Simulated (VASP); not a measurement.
Crystal: ScSb2P3.

```
Sc Sb P
1.0
     5.72737    0.00000    0.00000
    -2.86369    4.96005    0.00000
     0.00000    0.00000    4.65889
Sc Sb P
1 2 3
Direct
  0.00000 0.00000 0.00000
  0.66667 0.33333 0.00000
  0.33333 0.66667 0.00000
  0.50000 0.00000 0.50000
  0.50000 0.50000 0.50000
  0.00000 0.50000 0.50000
```

The cell was built from a structure type or drawn by symmetry, and may not be a known phase.

| Property | Result |
| --- | --- |
| Program | VASP 6.6.1 |
| Task | relaxation of cell and atoms |
| Functional | PBE |
| Potentials or basis | VASP PAW PBE potentials, release 64 (Sc_sv, Sb, P) |
| Cutoff | 500 eV |
| k mesh | 6 × 6 × 4 |
| Occupations | gaussian, width 0.1 eV |
| Spin | no spin polarisation |

At the start: pressure -1.0 GPa; volume 22.06 Å³/atom.

Q: Where does the relaxation end?

A: Over 18 steps the energy falls by 106.1 meV/atom and the volume is 21.66 Å³/atom (-1.8 %); space group P6/mmm (No. 191, to 0.1 Å) before and after.

Step by step:
```
step  energy change (eV)  largest force (eV/Å)  pressure (GPa)  volume (Å³)
   1              0.0000                0.0000           -0.96       132.35
   2             -0.0574                0.0000            0.15       129.80
   3             -0.1456                0.0000            2.98       124.88
   4             -0.1345                0.0000           10.97       114.81
   5             -0.1820                0.0000            5.08       121.69
   6             -0.1975                0.0000            7.77       118.27
   7             -0.2074                0.0000            7.91       118.13
   8             -0.2344                0.0000            8.30       117.72
   9             -0.2656                0.0000            9.04       116.87
  10             -0.2919                0.0000            8.67       117.28
  11             -0.3639                0.0000            7.61       118.52
  12             -0.4798                0.0000            5.63       121.02
  13             -0.6101                0.0000            2.25       126.11
  14             -0.5485                0.0000           -2.74       136.65
  15             -0.6322                0.0000            0.24       129.82
  16             -0.6324                0.0000            0.40       129.50
  17             -0.6339                0.0000            0.31       129.61
  18             -0.6365                0.0000            0.06       129.96
```

Final structure:
```
Sc Sb P
1.0
     5.30053    0.00000    0.00000
    -2.65027    4.59040    0.00000
     0.00000    0.00000    5.34120
Sc Sb P
1 2 3
Direct
  0.00000 0.00000 0.00000
  0.66667 0.33333 0.00000
  0.33333 0.66667 0.00000
  0.50000 0.00000 0.50000
  0.50000 0.50000 0.50000
  0.00000 0.50000 0.50000
```

The PBE cell relaxation behind this (6 atoms in its input) took 9.2 min of wall time on one MPI rank of AMD EPYC 9R45 (Zen 5). Command: `mpirun -np 1 vasp_std > vasp.out`. The host was shared, so the time is rough.
